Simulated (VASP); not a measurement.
Here is a VASP 6.6.1 calculation.

File INCAR:

```
PREC = Accurate
ENCUT = 600
EDIFF = 1E-6
ISMEAR = 0
SIGMA = 0.1
LREAL = F
LASPH = T
NELM = 80
ALGO = Fast
ISIF = 3
LWAVE = F
LCHARG = F
GGA = PE
IBRION = 2
NSW = 90
EDIFFG = -0.04
```

Contents of KPOINTS:

```
Automatic mesh
0
Gamma
  6 6 6
```

File POSCAR:

```
CoOs2
1.0
    3.3249065385      0.0000000000      0.0000000000
   -1.6624532693      2.8794535276      0.0000000000
    0.0000000000      0.0000000000      3.5900153655
Co Os
1 2
Direct
    0.0000000000      0.0000000000      0.0000000000
    0.3333333333      0.6666666667      0.5000000000
    0.6666666667      0.3333333333      0.5000000000
```

Potentials or basis: VASP PAW PBE potentials, release 64 (Co, Os).

Launch:

```sh
$ cat potpaw_PBE.64/Co/POTCAR potpaw_PBE.64/Os/POTCAR > POTCAR
$ mpirun -np 1 vasp_std > vasp.out
```

(1) What does it give for the band gap on the k mesh?

(2) Predict the relaxed cell.

(3) What does it give for the relaxed volume?

## Answers

(1) zero (an odd number of electrons rules out a gap without spin polarisation).

(2) a = 4.231 Å, b = 4.231 Å, c = 2.679 Å, α = 90.00°, β = 90.00°, γ = 120.00°.

(3) 13.85 Å³/atom.

Caveat: the k points lie up to 0.39 Å⁻¹ apart in the final cell, too coarse for converged energies and pressures of a metal; the volume moved by over 15 % at a fixed basis, so the end points are rough; spin-orbit coupling is left out, which moves the levels of the heavy elements; the run has no spin polarisation.

Time and hardware: the PBE cell relaxation behind this (3 atoms in its input) needed 25 min (wall time) on one MPI rank of AMD EPYC 7R13 (Zen 3). The host was shared with other jobs, which can slow a run.
